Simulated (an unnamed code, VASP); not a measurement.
**One calculation of ReS, two programs**

Contents of INCAR:

```
PREC = Accurate ; ENCUT = 520
EDIFF = 1E-6 ; ISMEAR = 0
SIGMA = 0.1 ; LREAL = F
LASPH = T ; NELM = 300
ALGO = All ; ISIF = 2
LWAVE = F ; LCHARG = F
ISPIN = 2 ; MAGMOM = 3.5 0
LORBIT = 11 ; LMAXMIX = 4
GGA = PE ; NBANDS = 18
GGA_COMPAT = F ; ISEARCH = 1
KPAR = 4
```

KPOINTS

```
regular mesh
0
Gamma
  14 14 14
```

The input POSCAR:

```
ReS
1.0
    2.9755249397      0.0000000000      0.0000000000
    0.0000000000      2.9755249397      0.0000000000
    0.0000000000      0.0000000000      2.9755249397
Re S
1 1
Direct
    0.0000000000      0.0000000000      0.0000000000
    0.5000000000      0.5000000000      0.5000000000
```

Input for the unnamed code:

```yaml
crystal:
  lattice:
    - [2.9755249437, 0.0, 0.0]
    - [0.0, 2.9755249437, 0.0]
    - [0.0, 0.0, 2.9755249437]
  atoms:
    - { symbol: Re, position: [0.0, 0.0, 0.0], spin: 3.5 }
    - { symbol: S, position: [0.5, 0.5, 0.5] }
basis:
  ecutwfc: 420
kpoints:
  mp_grid: { grid: [14, 14, 14] }
hamiltonian:
  xc: pbe
scf:
  occupations: { method: gaussian, width: 0.1 }
  lower_state_search: "off"
output:
  forces: true
  stress: true
  eigenvalues: true
  populations: true
magnetization:
  spin_polarized: true
```

Alike in both runs: task single point; functional PBE; k mesh 14 × 14 × 14; occupations gaussian, width 0.1 eV; collinear spin.

|  | VASP | unnamed code |
| --- | --- | --- |
| version | VASP 6.6.1 | unnamed code |
| potentials or method | VASP PAW PBE potentials, release 64 (Re, S) | scalar-relativistic, plane waves, PAW |
| plane-wave cutoff (eV) | 520 | 420 |
| valence electrons in the cell | 13 | 21 |

|  | VASP | unnamed code | unnamed code less VASP |
| --- | --- | --- | --- |
| gap on the k mesh at the Fermi level (eV) | none | none | - |
| pressure (GPa) | 0.9 | 0.0 | -0.88 |
| net moment per atom (μB) | 0.00 | 0.00 | 0.000 |

A gap of «none» marks a metal or a gap that the smearing closes. With one functional, cell and mesh, what is left measures potentials, basis and numerics. VASP's potentials hold 13 valence electrons a cell and the unnamed code's 21, so a difference there can come from the potentials and not from the codes. The unnamed code's warnings: seeded moment not kept.

Neither program's run includes spin-orbit coupling.

Cost of the runs:

- unnamed code: 4.6 s of wall time on 1 thread of an Intel Xeon 6975P-C (Granite Rapids), started by `dft run input.yaml --threads 1 --pin off --max-ram 2560MiB --backend cpu --events-out ev --progress --plain --runs-dir out`.

Each time is that of a single run on a shared host, so it is rough. A time includes anything else that the run computed. The unnamed code was a development build. These times show the scale of the cost.
